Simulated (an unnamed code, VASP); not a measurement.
# Two plane-wave programs on Ta4O

File INCAR:

```
SYSTEM = Ta4O
PREC = Accurate
ENCUT = 520
EDIFF = 1E-6
ISMEAR = 0
SIGMA = 0.15
LREAL = .False.
LASPH = .True.
NELM = 80
ALGO = Normal
ISIF = 2
LWAVE = .False.
LCHARG = .False.
GGA = PS
NBANDS = 33
```

File KPOINTS:

```
Automatic mesh
0
Gamma
  14 14 8
  0 0 0
```

Contents of POSCAR:

```
Ta4O
1.0
    3.2109380109      0.0000000000      0.0000000000
    0.0000000000      3.2109380109      0.0000000000
    0.0000000000      0.0000000000      6.9748842079
Ta O
4 1
Direct
    0.0000000000      0.0000000000      0.5000000000
    0.5000000000      0.5000000000      0.7827832025
    0.5000000000      0.5000000000      0.2172167975
    0.0000000000      0.0000000000      0.0000000000
    0.5000000000      0.5000000000      0.5000000000
```

Input for the unnamed code:

```yaml
crystal:
  lattice:
    - [3.2109380109, 0.0, 0.0]
    - [0.0, 3.2109380109, 0.0]
    - [0.0, 0.0, 6.9748842079]
  atoms:
    - { symbol: Ta, position: [0.0, 0.0, 0.5] }
    - { symbol: Ta, position: [0.5, 0.5, 0.7827832025] }
    - { symbol: Ta, position: [0.5, 0.5, 0.2172167975] }
    - { symbol: Ta, position: [0.0, 0.0, 0.0] }
    - { symbol: O, position: [0.5, 0.5, 0.5] }
basis:
  ecutwfc: 420
kpoints:
  mp_grid: { grid: [14, 14, 8] }
hamiltonian:
  xc: pbesol
scf:
  occupations: { method: gaussian, width: 0.15 }
output:
  forces: true
  stress: true
  eigenvalues: true
```

Change from the starting cell: strain -0.0500 x Voigt [0, 0, 1, 0, 0, 0], atoms carried along.

Alike in both runs: task single point; functional PBEsol; k mesh 14 × 14 × 8; occupations gaussian, width 0.15 eV; no spin polarisation.

|  | VASP | unnamed code |
| --- | --- | --- |
| version | VASP 6.6.1 | unnamed code |
| potentials or method | VASP PAW PBE potentials, release 64 (Ta_pv, O) | scalar-relativistic, plane waves, PAW |
| plane-wave cutoff (eV) | 520 | 420 |
| valence electrons in the cell | 50 | 58 |

The unnamed code gave:

| Property | Result |
| --- | --- |
| gap on the k mesh at the Fermi level (eV) | none |
| pressure (GPa) | 16.5 |
| traceless stress, the component that is largest in VASP (GPa) | 13.34 |
| rms of the force components (eV/Å) | 0.367 |

**Question.** What did VASP give for the same quantities?

**Answer.** gap on the k mesh at the Fermi level (eV): none; pressure (GPa): 17.1; traceless stress, the component that is largest in VASP (GPa): 13.63; rms of the force components (eV/Å): 0.390.

VASP's potentials were made for PBE, not for PBEsol. Atom by atom the forces differ by 0.023 eV/Å (rms over components). A gap of «none» marks a metal or a gap that the smearing closes. VASP's potentials hold 50 valence electrons a cell and the unnamed code's 58, so a difference there can come from the potentials and not from the codes.

Neither program's run includes spin-orbit coupling.

Cost of the runs:

|  | unnamed code | VASP |
| --- | --- | --- |
| wall time | 11 s | not given |
| run on | 1 thread | 1 core |
| processor | Intel Xeon 6975P-C (Granite Rapids) | Intel Xeon 6975P-C (Granite Rapids) |
| launch command | `dft run input.yaml --threads 1 --pin off --max-ram 2560MiB --backend cpu --events-out ev --progress --plain --runs-dir out` | `mpirun -np 1 vasp_std > vasp.out` |

Each run was timed once on a shared host, so it is rough. A run may also have computed things that aren't shown. The unnamed code was a development build.
